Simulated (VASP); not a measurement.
# Sb (P1) in VASP: single point with PBEsol

Aim: the single point of Sb with PBEsol.

Program: VASP 6.6.1. These are calculated values, not measurements. Logs are shortened: lines on timing, memory, paths and dates and some standing lists are left out, and cuts for length are marked.

## 1. The cell of the first run

The typed cell holds 32 atoms: a = 10.352 Å, b = 10.352 Å, c = 10.352 Å, α = 100.13°, β = 112.46°, γ = 116.24°.

## 2. Single point, PBEsol

The input, INCAR:

```
PREC = Accurate ; ENCUT = 520
EDIFF = 1E-7 ; ISMEAR = -1
SIGMA = 0.05 ; LREAL = Auto
LASPH = True ; NELM = 100
ALGO = Normal ; ISIF = 2
LWAVE = False ; LCHARG = False
GGA = PS ; NBANDS = 102
```

The input, KPOINTS:

```
Automatic mesh
0
Gamma
  2 2 2
  0.5 0.5 0.5
```

The input, POSCAR:

```
Sb
1.0
    6.6450213104     -5.7547572634      5.4677412939
   -6.6450213104      5.7547572634      5.4677412939
   -6.6450213103     -5.7547572635     -5.4677412939
Sb
32
Direct
    0.1925659658      0.7468569335      0.7249059833
    0.9533210804      0.8721112988      0.6052151741
    0.7221755322      0.2420618822      0.7109317210
    0.4878755262      0.3792637254      0.6068977875
    0.2036262271      0.4990069550      0.4431318773
    0.6945241416      0.0068392708      0.4284179822
    0.9568457955      0.6259845997      0.3111813493
    0.4477968895      0.1234891546      0.3407316100
    0.1975912266      0.2346748514      0.2062469718
    0.7045853185      0.7564975984      0.1980313881
    0.9673039710      0.3838903535      0.0974100595
    0.4713585847      0.8763584874      0.0759290291
    0.2265788350      0.0003992266      0.9699179305
    0.7069237135      0.5018723618      0.9720749265
    0.9652643618      0.1445290410      0.8491382395
    0.4428563970      0.6107419307      0.8395470519
    0.5400952431      0.8725180240      0.6654734922
    0.2968139930      0.0073891693      0.5416569719
    0.0709830461      0.3968439863      0.6760718888
    0.8192550571      0.5173322000      0.5687903234
    0.5765983391      0.6425652329      0.4437190562
    0.0488840590      0.1249047388      0.4350432945
    0.3154106346      0.7540538320      0.2994296801
    0.7838382644      0.2368152220      0.2812734055
    0.5589446176      0.3795565825      0.1928730182
    0.0399406205      0.8604668852      0.1637267113
    0.3006250852      0.4949162726      0.0462562729
    0.7953901553     -0.0112859164      0.0400461751
    0.5453597327      0.1398889414      0.9084496147
    0.0357291946      0.6103587959      0.9202968309
    0.2990884798      0.2504970038      0.7823662484
    0.7851602058      0.7416287138      0.7887366265
```

Potentials or basis: VASP PAW PBE potentials, release 64 (Sb).

The run is started by

```bash
$ cat potpaw_PBE.64/Sb/POTCAR > POTCAR
$ mpirun -np 1 vasp_std > vasp.out
```

OUTCAR:

```text
PREC = Accurate
   ENCUT = 520
   EDIFF = 1E-7
   ISMEAR = -1
   LREAL = Auto
   LASPH = True
   NELM = 100
   ISIF = 2
   GGA = PS

 ion  position               nearest neighbor table
   1  0.193  0.747  0.725-  20 2.99  13 3.10  19 3.13  12 3.19  30 3.20   2 3.23  16 3.40  29 3.51
                            18 3.58  17 3.58   5 3.60   7 3.65
   2  0.953  0.872  0.605-  21 3.01  32 3.13  20 3.19   1 3.23  13 3.28  15 3.36  31 3.40  22 3.41
                            18 3.57   6 3.60  10 3.61   7 3.63
   3  0.722  0.242  0.711-  15 3.07  30 3.25  29 3.25   4 3.26  17 3.27   6 3.29   8 3.35  20 3.37
                            11 3.39  18 3.39  19 3.44  14 3.57
   4  0.488  0.379  0.607-  32 3.16  31 3.19  14 3.20   8 3.22  18 3.24   3 3.26  20 3.30  16 3.40
                            21 3.42  22 3.51   9 3.58   5 3.64
   5  0.204  0.499  0.443-  11 3.07  23 3.24   9 3.30  19 3.31   7 3.33  17 3.35  24 3.39  22 3.45
                            21 3.47  16 3.51   1 3.60   4 3.64
   6  0.695  0.007  0.428-  24 3.04  12 3.09  23 3.12   8 3.19  10 3.27  22 3.28   3 3.29  21 3.47
                            17 3.57  19 3.59   2 3.60  15 3.72
   7  0.957  0.626  0.311-  14 3.03  26 3.07  11 3.11  25 3.28   5 3.33  10 3.37  23 3.41  18 3.41
                            24 3.51  20 3.60   2 3.63   1 3.65
   8  0.448  0.123  0.341-  18 3.15   6 3.19   4 3.22   9 3.23  13 3.25  26 3.28  25 3.28  23 3.32
                             3 3.35  24 3.48  12 3.57  20 3.58
   9  0.198  0.235  0.206-  15 3.21  28 3.22   8 3.23   5 3.30  13 3.33  26 3.34  11 3.34  22 3.38
[... 33 lines left out ...]
  26  0.040  0.860  0.164-   7 3.07  14 3.24  30 3.25   8 3.28  28 3.30  18 3.33  10 3.33   9 3.34
                            32 3.34  13 3.37  23 3.40  22 3.50
  27  0.301  0.495  0.046-  16 3.15  15 3.20  10 3.28  19 3.30  23 3.31  25 3.35  30 3.37  31 3.37
                             9 3.39  11 3.41  12 3.43  21 3.52
  28  0.795  0.989  0.040-  10 3.15   9 3.22  12 3.22  32 3.25  15 3.30  26 3.30  24 3.33  17 3.34
                            16 3.42  22 3.48  11 3.49  29 3.56
  29  0.545  0.140  0.908-  14 3.17  31 3.17  18 3.24   3 3.25  13 3.33  24 3.34  11 3.36  17 3.36
                            25 3.41  12 3.44   1 3.51  28 3.56
  30  0.036  0.610  0.920-  20 3.13   1 3.20  11 3.22   3 3.25  26 3.25  19 3.30  14 3.37  27 3.37
                            23 3.38  32 3.39  13 3.45  12 3.52
  31  0.299  0.250  0.782-  22 3.10  29 3.17  16 3.18   4 3.19  18 3.20  14 3.26  19 3.29  27 3.37
                             2 3.40  13 3.49  15 3.52  25 3.63
  32  0.785  0.742  0.789-  21 3.05   2 3.13   4 3.16  20 3.19  28 3.25  17 3.33  26 3.34  14 3.39
                            30 3.39  16 3.48  13 3.53  15 3.55

  LATTYP: Found a body centered orthorhombic cell.
 ALAT       =    10.9354825878
 B/A-ratio  =     1.0524926024
 C/A-ratio  =     1.2153137746

  Lattice vectors:

 A1 = (   6.6450213104,  -5.7547572634,  -5.4677412939)
 A2 = (   6.6450213103,   5.7547572635,   5.4677412939)
 A3 = (  -6.6450213103,  -5.7547572635,   5.4677412939)

Analysis of symmetry for initial positions (statically):
[... 179 lines left out ...]
   ISMEAR =    -1;   SIGMA  =   0.05  broadening in eV -4-tet -1-fermi 0-gaus
   EFERMI_NEDOS =   21; number of points for ismear=-14 and -15
   IALGO  =     38    algorithm
   IMIX   =      4    mixing-type and parameters
     AMIX     =   0.40;   BMIX     =  1.00
     AMIX_MAG =   1.60;   BMIX_MAG =  1.00
  volume/ion in A,a.u.               =      26.14       176.38
  Fermi-wavevector in a.u.,A,eV,Ry     =   0.943303  1.782583 12.106734  0.889820
  Thomas-Fermi vector in A             =   2.070997
   LORBIT       =      0    0 simple, 1 ext, 2 COOP (PROOUT), +10 PAW based schemes
   GGA     = PS    functional components
   LHFCALC =     F    Hartree Fock is set to
   AEXX    =    0.0000 exact exchange contribution
   IVDW    =     0    specifies the selected vdW correction
   LEPSILON=     F    determine dielectric tensor
   LRPA    =     F    only Hartree local field effects (RPA)
 non-spin polarized calculation
  energy-cutoff  :      520.00
  volume of cell :      836.36
 maximum number of plane-waves:     22531
 NGX is ok and might be reduce to    80

 number of electron     159.9999999 magnetization

 Free energy of the ion-electron system (eV)
  ---------------------------------------------------
  ext. energy  EPLUGINS =         0.00000000
  ---------------------------------------------------
  free energy    TOTEN  =      -138.58869390 eV

  energy without entropy =     -138.45785347  energy(sigma->0) =     -138.52327368

 E-fermi :   8.7145     XC(G=0): -10.4415

 val. band max:        8.7063947709   @ k =   0.2500   0.2500   0.2500
 cond. band min:       8.7324536311   @ k =  -0.2500  -0.2500   0.2500
 fundamental gap:      0.0260588602
 Fermi energy:         8.7144748155

 k-point     1 :       0.2500    0.2500    0.2500
  band No.  band energies     occupation
      1      -3.9034      2.00000
      2      -3.7577      2.00000
      3      -3.6534      2.00000
      4      -3.5883      2.00000
      5      -2.3476      2.00000
      6      -2.1989      2.00000
[... 369 lines left out ...]
     91       9.5719      0.00000
     92       9.6112      0.00000
 [bands above 92 left out]

------------------------ aborting loop because EDIFF is reached ----------------------------------------

  FORCE on cell =-STRESS in cart. coord.  units (eV):
  Direction    XX          YY          ZZ          XY          YZ          ZX
  --------------------------------------------------------------------------------------
  -------------------------------------------------------------------------------------
  Total       15.5519285      1.7134984      6.9281030      0.1318607     -0.3753150     -0.6581591
  in kB       29.7922631      3.2824865     13.2719147      0.2526007     -0.7189773     -1.2608115
  external PRESSURE =      15.4488881 kB  Pullay stress =       0.0000000 kB

 VOLUME and BASIS-vectors are now :
 -----------------------------------------------------------------------------
  energy-cutoff  :      520.00
  volume of cell :      836.36
      direct lattice vectors                 reciprocal lattice vectors
     6.645021310 -5.754757263  5.467741294     0.000000000 -0.086884638  0.091445438
    -6.645021310  5.754757263  5.467741294    -0.075244303 -0.000000000  0.091445438
    -6.645021310 -5.754757264 -5.467741294    -0.075244303 -0.086884638  0.000000000

 POSITION                                       TOTAL-FORCE (eV/Angst)
 -----------------------------------------------------------------------------------
     -8.50029     -0.98185      1.17292         0.286541      0.040628      0.501961
     -3.48203     -3.95021      6.67183        -0.097742      0.194884      0.386244
     -1.53379     -6.85418      1.38501         0.120411     -0.064673      0.058271
     -3.31112     -4.11758      1.42293         0.030113      0.395980      0.022026
     -4.90743     -0.85027      1.41889        -0.056948     -0.165128     -0.068769
      1.72283     -6.42290      1.49239        -0.208177     -0.366621     -0.105002
[... 24 lines left out ...]
     -4.87595     -4.78196     -1.27279        -0.257586     -0.123851     -0.172169
     -4.95190     -4.78950      4.03548        -0.295014     -0.077153     -0.024886
 -----------------------------------------------------------------------------------
    total drift:                               -0.007666     -0.003077      0.007829

  FREE ENERGIE OF THE ION-ELECTRON SYSTEM (eV)
  ---------------------------------------------------
  free  energy   TOTEN  =      -138.5886938952 eV

  energy  without entropy=     -138.4578534747  energy(sigma->0) =     -138.52327368
```

Run time: 11 min. Hardware: 1 thread of Intel Xeon Platinum 8488C (Sapphire Rapids), shared host; peak memory 0.99 GiB.

Results:

```yaml
Free_energy: -138.5887 eV
Pressure: 1.5 GPa
Largest_force: 0.579 eV/Å
Band_gap_on_the_k_mesh: zero (bands 80 and 81 overlap by 0.10 eV)
```

Forces in eV/Å, atoms in the order of the input:
```
Sb   0.287  0.041  0.502
Sb  -0.098  0.195  0.386
Sb   0.120 -0.065  0.058
Sb   0.030  0.396  0.022
Sb  -0.057 -0.165 -0.069
Sb  -0.208 -0.367 -0.105
Sb  -0.321 -0.336 -0.050
Sb  -0.058  0.299  0.010
Sb  -0.026  0.007  0.026
Sb  -0.125 -0.356  0.159
Sb   0.038  0.088 -0.087
Sb  -0.163  0.239  0.024
Sb  -0.215 -0.214  0.104
Sb   0.191  0.141 -0.028
Sb   0.372  0.021  0.096
Sb   0.199  0.081  0.345
Sb  -0.160  0.082 -0.073
Sb   0.281 -0.058 -0.271
Sb   0.190  0.387 -0.371
Sb   0.369  0.114 -0.330
Sb   0.141  0.394 -0.137
Sb   0.187  0.049 -0.035
Sb  -0.070 -0.208 -0.085
Sb  -0.074 -0.051  0.176
Sb  -0.060  0.027 -0.116
Sb  -0.123  0.022  0.254
Sb   0.016 -0.197 -0.137
Sb  -0.133 -0.145  0.073
Sb   0.112 -0.094 -0.051
Sb  -0.090 -0.129 -0.092
Sb  -0.258 -0.124 -0.172
Sb  -0.295 -0.077 -0.025
```

Caveat: the k points lie up to 0.37 Å⁻¹ apart; the atoms stand as in a frame of molecular dynamics; the PAW data sets were made with another functional, which shifts forces and pressure a little; spin-orbit coupling is left out, which moves the levels of the heavy elements.

The gap in the log of VASP goes by the Fermi energy; the results here count the filled bands.